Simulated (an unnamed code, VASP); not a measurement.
**Two plane-wave programs on Mo6CO**

```
Mo C O
1.0
     4.46954    0.00000    0.00000
    -2.23477    3.87073    0.00000
     0.00000    0.00000   22.25944
Mo C O
6 1 1
Cartesian
  2.2348 1.2902 4.0000
  0.0000 2.5805 4.9123
  0.0000 0.0000 5.8247
  2.2348 1.2902 6.6559
  0.0000 2.5805 7.4685
  0.0000 0.0000 8.2594
  0.0000 1.2902 10.3194
  0.0000 2.2948 10.8994
```

Alike in both runs: task single point; functional PBE; k mesh 6 × 6 × 1; occupations gaussian, width 0.1 eV; no spin polarisation.

```csv
,VASP,unnamed code
version,VASP 6.6.1,unnamed code
potentials or method,"VASP PAW PBE potentials, release 64 (Mo_sv, C, O)","scalar-relativistic, plane waves, PAW"
plane-wave cutoff (eV),520,420
valence electrons in the cell,94,94
```

```tsv
	VASP	unnamed code	unnamed code less VASP
rms of the force components (eV/Å)	0.743	0.741	-0.0022
```

Atom by atom the forces differ by 0.230 eV/Å (rms over components). The functional is the same, so the differences come from potentials, cutoffs and numerics.

Noted on VASP's run: the standard files for N, O and F lose accuracy on very short bonds.

How long it took:

- unnamed code: 3.8 s of wall time on 2 threads of an AMD EPYC 9R45 (Zen 5), started by `dft run input.yaml --threads 2 --pin off --max-ram 6144MiB --backend cpu --events-out ev --progress --plain --runs-dir out`.

Each time is that of a single run on a shared host, so it is rough. A run may also have computed things that aren't shown. The unnamed code was a development build. These times show the scale of the cost.
